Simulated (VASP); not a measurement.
# Si4H26C5O5 in VASP: single point with PBE+D3(BJ)

Aim: the single point of Si4H26C5O5 with PBE+D3(BJ).

Program: VASP 6.6.1. These are calculated values, not measurements. Logs are shortened: lines on timing, memory, paths and dates and some standing lists are left out, and cuts for length are marked.

**1. The cell of the first run**

The cell holds a disordered packing, 40 atoms: a = 8.763 Å, b = 8.763 Å, c = 8.763 Å, α = 90.00°, β = 90.00°, γ = 90.00°.

**2. Single point, PBE+D3(BJ)**

The input, INCAR:

```
SYSTEM = Si4H26C5O5
ALGO = Normal
EDIFF = 1E-6
ENCUT = 1000
GGA = PE
GGA_COMPAT = .FALSE.
ISIF = 2
ISMEAR = -1
IVDW = 12
LASPH = .TRUE.
LCHARG = .FALSE.
LREAL = Auto
LWAVE = .FALSE.
NBANDS = 72
NELM = 120
PREC = Accurate
SIGMA = 0.02
```

The input, KPOINTS:

```
k-points
0
G
  1 1 1
  0 0 0
```

The input, POSCAR:

```
Si4H26C5O5
1.0
    8.7633810000      0.0000000000      0.0000000000
    0.0000000000      8.7633810000      0.0000000000
    0.0000000000      0.0000000000      8.7633810000
Si H O C
4 26 5 5
Direct
    0.5097690035      0.5583803785      0.3434405054
    0.6539713382      0.2977503774      0.7064739054
    0.9674576513      0.6339105877      0.0399617454
    0.8706571128      0.2121555596      0.2514896933
    0.6736555218      0.5605713137      0.3790089693
    0.4796550555      0.3961484728      0.4162662790
    0.4068406931      0.6888665459      0.3834593064
    0.5284604196      0.5861550468      0.1748411943
    0.7936776913      0.3488950212      0.6173188179
    0.6016741712      0.4170194129      0.8054882014
    0.5221386586      0.2409001731      0.6088974107
    0.7079915845      0.1600637927      0.8093793936
    0.9828056089      0.4930973559     -0.0704864937
    0.8451190243      0.6139525373      0.1765300402
    1.1202982045      0.6914454592      0.0837119829
    0.8890518397      0.7483070746     -0.0540887130
    0.8778347079      0.3192945736      0.1335557589
    1.0160462041      0.1682912109      0.3406904253
    0.7505094210      0.2331177887      0.3682939267
    0.8258342300      0.0764887433      0.1735745599
   -0.0068694948      0.7286228911      0.6185169856
   -0.0393911893      0.5187153223      0.5993234803
    0.5147670745      0.7540925129      0.6768506356
    0.4577799368      0.7721220839      0.8782112748
    0.2966092653      0.0620080309      0.4955621580
    0.2133651384     -0.1419201105      0.4522683654
    0.4081187386      0.0915171895      0.2881308025
    0.5367220711      0.1420342217      0.1203530920
    0.2664610839      0.4600051053      0.8476408820
    0.2750194246      0.2603447231      0.7596611399
    0.1806608659      0.5900348279      0.6043671957
    0.4636338418      0.9608848457      0.7506349433
    0.0825594596      0.0010954676      0.5749949705
    0.5045427102     -0.0778694890      0.1766327403
    0.3123794344      0.2773130599      0.9851106554
    0.0434649595      0.6116018464      0.6017882824
    0.4738467950      0.8241910286      0.7619433641
    0.2020567176     -0.0250588215      0.4992023056
    0.4764142972      0.0546364468      0.1875531830
    0.2769250818      0.3325771184      0.8644608742
```

Potentials or basis: VASP PAW PBE potentials, release 64 (Si, H_h, O_h, C_h).

On the command line:

```sh
$ cat potpaw_PBE.64/Si/POTCAR potpaw_PBE.64/H_h/POTCAR potpaw_PBE.64/O_h/POTCAR potpaw_PBE.64/C_h/POTCAR > POTCAR
$ mpirun -np 1 vasp_gam > vasp.out
```

OUTCAR:

```text
SYSTEM = Si4H26C5O5
   EDIFF = 1E-6
   ENCUT = 1000
   GGA = PE
   ISIF = 2
   ISMEAR = -1
   IVDW = 12
   LASPH = .TRUE.
   LREAL = Auto
   NELM = 120
   PREC = Accurate
 IVDW          = 12

 ion  position               nearest neighbor table
   1  0.510  0.558  0.343-   5 1.47   7 1.50   8 1.51   6 1.58
   2  0.654  0.298  0.706-  10 1.43   9 1.52  11 1.52  12 1.58
   3  0.967  0.634  0.040-  16 1.47  15 1.48  13 1.57  14 1.62
   4  0.871  0.212  0.251-  17 1.40  20 1.43  19 1.48  18 1.54
   5  0.674  0.561  0.379-   1 1.47
   6  0.480  0.396  0.416-   1 1.58
   7  0.407  0.689  0.383-   1 1.50
   8  0.528  0.586  0.175-   1 1.51
   9  0.794  0.349  0.617-   2 1.52
  10  0.602  0.417  0.805-   2 1.43
[... 23 lines left out ...]
  34  0.505  0.922  0.177-  39 1.19
  35  0.312  0.277  0.985-  40 1.20
  36  0.043  0.612  0.602-  22 1.09  21 1.13  31 1.22
  37  0.474  0.824  0.762-  23 1.03  24 1.13  32 1.21
  38  0.202  0.975  0.499-  26 1.11  25 1.13  33 1.26
  39  0.476  0.055  0.188-  28 1.10  27 1.11  34 1.19
  40  0.277  0.333  0.864-  30 1.12  29 1.13  35 1.20

  LATTYP: Found a simple cubic cell.
 ALAT       =     8.7633810000

  Lattice vectors:

 A1 = (   8.7633810000,   0.0000000000,   0.0000000000)
 A2 = (   0.0000000000,   8.7633810000,   0.0000000000)
 A3 = (   0.0000000000,   0.0000000000,   8.7633810000)

Analysis of symmetry for initial positions (statically):
=====================================================================
 Subroutine PRICEL returns:
 Original cell was already a primitive cell.

 Routine SETGRP: Setting up the symmetry group for a
 simple cubic supercell.

 Subroutine GETGRP returns: Found  1 space group operations
 (whereof  1 operations were pure point group operations)
 out of a pool of 48 trial point group operations.

The static configuration has the point symmetry C_1 .

Analysis of symmetry for dynamics (positions and initial velocities):
=====================================================================
 Subroutine PRICEL returns:
 Original cell was already a primitive cell.

 Routine SETGRP: Setting up the symmetry group for a
 simple cubic supercell.

 Subroutine GETGRP returns: Found  1 space group operations
 (whereof  1 operations were pure point group operations)
 out of a pool of 48 trial point group operations.

The dynamic configuration has the point symmetry C_1 .

 Subroutine INISYM returns: Found  1 space group operations
 (whereof  1 operations are pure point group operations),
 and found     1 'primitive' translations

----------------------------------------------------------------------------------------

                                     Primitive cell

  volume of cell :     673.0000

  direct lattice vectors                    reciprocal lattice vectors
     8.763381000  0.000000000  0.000000000     0.114111209  0.000000000  0.000000000
     0.000000000  8.763381000  0.000000000     0.000000000  0.114111209  0.000000000
     0.000000000  0.000000000  8.763381000     0.000000000  0.000000000  0.114111209

  length of vectors
     8.763381000  8.763381000  8.763381000     0.114111209  0.114111209  0.114111209

  position of ions in fractional coordinates (direct lattice)
     0.509769003  0.558380378  0.343440505
     0.653971338  0.297750377  0.706473905
     0.967457651  0.633910588  0.039961745
     0.870657113  0.212155560  0.251489693
     0.673655522  0.560571314  0.379008969
     0.479655055  0.396148473  0.416266279
[... 32 lines left out ...]
     0.476414297  0.054636447  0.187553183
     0.276925082  0.332577118  0.864460874

  ion indices of the primitive-cell ions
   primitive index   ion index
                 1           1
                 2           2
                 3           3
                 4           4
                 5           5
                 6           6
[... 32 lines left out ...]
                39          39
                40          40

----------------------------------------------------------------------------------------

 KPOINTS: k-points

Automatic generation of k-mesh.
 Grid dimensions read from file:
 generate k-points for:    1    1    1

 Generating k-lattice:

  Cartesian coordinates                     Fractional coordinates (reciprocal lattice)
     0.114111209  0.000000000  0.000000000     1.000000000  0.000000000  0.000000000
     0.000000000  0.114111209  0.000000000     0.000000000  1.000000000  0.000000000
     0.000000000  0.000000000  0.114111209     0.000000000  0.000000000  1.000000000

  Length of vectors
     0.114111209  0.114111209  0.114111209

  Shift w.r.t. Gamma in fractional coordinates (k-lattice)
     0.000000000  0.000000000  0.000000000

 Subroutine IBZKPT returns following result:
 ===========================================

 Found      1 irreducible k-points:

 Following reciprocal coordinates:
            Coordinates               Weight
  0.000000  0.000000  0.000000      1.000000
   k-points           NKPTS =      1   k-points in BZ     NKDIM =      1   number of bands    NBANDS=     72
   number of dos      NEDOS =    301   number of ions     NIONS =     40
   total plane-waves  NPLWV = 729000
   dimension x,y,z NGX =    90 NGY =   90 NGZ =   90
   dimension x,y,z NGXF=   180 NGYF=  180 NGZF=  180
   ions per type =               4  26   5   5
   NGX,Y,Z   is equivalent  to a cutoff of  17.07, 17.07, 17.07 a.u.
   NGXF,Y,Z  is equivalent  to a cutoff of  34.15, 34.15, 34.15 a.u.
 SYSTEM =  Si4H26C5O5
   PREC   = accura    normal or accurate (medium, high low for compatibility)
   ISTART =      0    job   : 0-new  1-cont  2-samecut
   ICHARG =      2    charge: 1-file 2-atom 10-const
   ISPIN  =      1    spin polarized calculation?
   LNONCOLLINEAR =      F non collinear calculations
   LSORBIT =      F    spin-orbit coupling
   LASPH  =      T    aspherical Exc in radial PAW
   ENCUT  = 1000.0 eV  73.50 Ry    8.57 a.u.  22.60 22.60 22.60*2*pi/ulx,y,z
   NELM   =    120;   NELMIN=  2; NELMDL= -5     # of ELM steps
   EDIFF  = 0.1E-05   stopping-criterion for ELM
   LREAL  =      T    real-space projection
   EDIFFG = 0.1E-04   stopping-criterion for IOM
   NSW    =      0    number of steps for IOM
   IBRION =     -1    ionic relax: 0-MD 1-quasi-New 2-CG
   NFREE  =      0    steps in history (QN), initial steepest desc. (CG)
   ISIF   =      2    stress and relaxation
   ISYM   =      2    0-nonsym 1-usesym 2-fastsym
   POTIM  = 0.5000    time-step for ionic-motion
   TEBEG  =    0.0;   TEEND  =   0.0 temperature during run
   PSTRESS=    0.0 pullay stress
   NELECT =      92.0000    total number of electrons
   NUPDOWN=      -1.0000    fix difference up-down
   EMIN   =  10.00;   EMAX   =-10.00  energy-range for DOS
   EFERMI =   0.00;   METHOD = LEGACY
   ISMEAR =    -1;   SIGMA  =   0.02  broadening in eV -4-tet -1-fermi 0-gaus
   EFERMI_NEDOS =   21; number of points for ismear=-14 and -15
   IALGO  =     38    algorithm
   IMIX   =      4    mixing-type and parameters
     AMIX     =   0.40;   BMIX     =  1.00
     AMIX_MAG =   1.60;   BMIX_MAG =  1.00
  volume/ion in A,a.u.               =      16.83       113.54
  Fermi-wavevector in a.u.,A,eV,Ry     =   0.843333  1.593668  9.676606  0.711210
  Thomas-Fermi vector in A             =   1.958184
   LORBIT       =      0    0 simple, 1 ext, 2 COOP (PROOUT), +10 PAW based schemes
   GGA     = PE    functional components
   LHFCALC =     F    Hartree Fock is set to
   AEXX    =    0.0000 exact exchange contribution
   IVDW    =    12    specifies the selected vdW correction
   LEPSILON=     F    determine dielectric tensor
   LRPA    =     F    only Hartree local field effects (RPA)
 non-spin polarized calculation
  energy-cutoff  :     1000.00
  volume of cell :      673.00
 maximum number of plane-waves:     24245
 NGX is ok and might be reduce to    90
   NGX = 45   NGY = 45   NGZ = 45

 number of electron      92.0000002 magnetization

 Free energy of the ion-electron system (eV)
  ---------------------------------------------------
  ext. energy  EPLUGINS =         0.00000000
  ---------------------------------------------------
  free energy    TOTEN  =      -185.66227299 eV

  energy without entropy =     -185.66227299  energy(sigma->0) =     -185.66227299

 E-fermi :  -2.4021     XC(G=0):  -5.7285

 val. band max:       -2.9013645479   @ k =   0.0000   0.0000   0.0000
 cond. band min:       0.0505625811   @ k =   0.0000   0.0000   0.0000
 fundamental gap:      2.9519271290
 Fermi energy:        -2.4020840215

 k-point     1 :       0.0000    0.0000    0.0000
  band No.  band energies     occupation
      1     -23.8188      2.00000
      2     -23.7028      2.00000
      3     -23.6707      2.00000
      4     -23.6643      2.00000
      5     -22.9429      2.00000
      6     -12.9017      2.00000
[... 50 lines left out ...]
     57       2.6155      0.00000
     58       2.7755      0.00000
 [bands above 58 left out]

------------------------ aborting loop because EDIFF is reached ----------------------------------------

 Edisp (eV)   -1.50436

 E8    (eV) :    -0.3918

  FORCE on cell =-STRESS in cart. coord.  units (eV):
  Direction    XX          YY          ZZ          XY          YZ          ZX
  --------------------------------------------------------------------------------------
  -------------------------------------------------------------------------------------
  Total      -5.21806     3.87207     0.00923     0.19245     2.15216     1.36404
  in kB     -12.42237     9.21804     0.02196     0.45815     5.12355     3.24730
  external pressure =       -1.06 kB  Pullay stress =        0.00 kB

 VOLUME and BASIS-vectors are now :
 -----------------------------------------------------------------------------
  energy-cutoff  :     1000.00
  volume of cell :      673.00
      direct lattice vectors                 reciprocal lattice vectors
     8.763381000  0.000000000  0.000000000     0.114111209  0.000000000  0.000000000
     0.000000000  8.763381000  0.000000000     0.000000000  0.114111209  0.000000000
     0.000000000  0.000000000  8.763381000     0.000000000  0.000000000  0.114111209

 POSITION                                       TOTAL-FORCE (eV/Angst)
 -----------------------------------------------------------------------------------
      4.46730      4.89330      3.00970         0.149390     -0.749727     -0.444642
      5.73100      2.60930      6.19110         0.827074     -2.129137     -0.078659
      8.47820      5.55520      0.35020        -1.358290     -0.831181      0.127913
      7.62990      1.85920      2.20390         0.721325     -1.484413      2.095590
      5.90350      4.91250      3.32140         0.458186      0.634492      0.653922
      4.20340      3.47160      3.64790        -0.432908      1.118848     -0.865384
[... 32 lines left out ...]
      4.17500      0.47880      1.64360         0.463148      1.092376      1.269007
      2.42680      2.91450      7.57560         0.864611      0.422583     -0.704179
 -----------------------------------------------------------------------------------
    total drift:                                0.015232     -0.009378      0.014652

  FREE ENERGIE OF THE ION-ELECTRON SYSTEM (eV)
  ---------------------------------------------------
  free  energy   TOTEN  =      -187.1666368952 eV

  energy  without entropy=     -187.1666368952  energy(sigma->0) =     -187.16663690
```

It took 3.9 min on 1 thread of Intel Xeon Platinum 8259CL at 2.50GHz (Skylake/Cascade Lake), shared host; peak memory 1.2 GiB.

What came out:

```
Free energy                : -187.1666 eV
Pressure                   : -0.1 GPa
Largest force              : 3.566 eV/Å
Band gap on the k mesh     : 2.95 eV
Dispersion energy per atom : -0.038 eV
```

Forces on the atoms (eV/Å):
```
Si   0.149 -0.750 -0.445
Si   0.827 -2.129 -0.079
Si  -1.358 -0.831  0.128
Si   0.721 -1.484  2.096
H    0.458  0.634  0.654
H   -0.433  1.119 -0.865
H    0.227 -0.290  0.530
H   -0.425 -0.698 -0.004
H   -0.544 -0.040  0.146
H   -0.347  0.943  0.603
H    0.530  0.278  0.183
H   -0.367  0.976 -0.661
H   -0.074  0.721  0.948
H    1.370 -0.093 -1.025
H    0.111 -0.074  0.206
H   -0.024  0.440 -0.335
H    0.273  1.583 -1.010
H   -0.530  0.649 -0.618
H   -0.172  0.409  0.015
H   -0.309 -1.245 -0.621
H    0.213 -0.163 -0.303
H   -0.340 -0.655 -0.298
H    0.720 -1.749 -2.400
H   -0.218 -0.210 -0.323
H   -0.357 -0.476 -0.257
H    0.483  0.236 -0.405
H   -0.399  0.555 -0.310
H   -0.239  0.316 -0.398
H   -0.266 -0.439  0.071
H   -0.414  0.098 -0.070
O   -0.205  0.014 -0.226
O   -0.363  0.720 -0.598
O    2.468 -0.255 -1.603
O    0.193 -1.943 -0.694
O   -0.236 -0.129  0.792
C    0.325  0.873  0.823
C   -0.217  1.151  3.340
C   -2.561  0.422  2.447
C    0.463  1.092  1.269
C    0.865  0.423 -0.704
```

Stress tensor (GPa, compression positive):
```
-1.24  0.05  0.32
 0.05  0.92  0.51
 0.32  0.51  0.00
```

Caveat: the k points lie up to 0.72 Å⁻¹ apart; the atoms stand as in a frame of molecular dynamics.
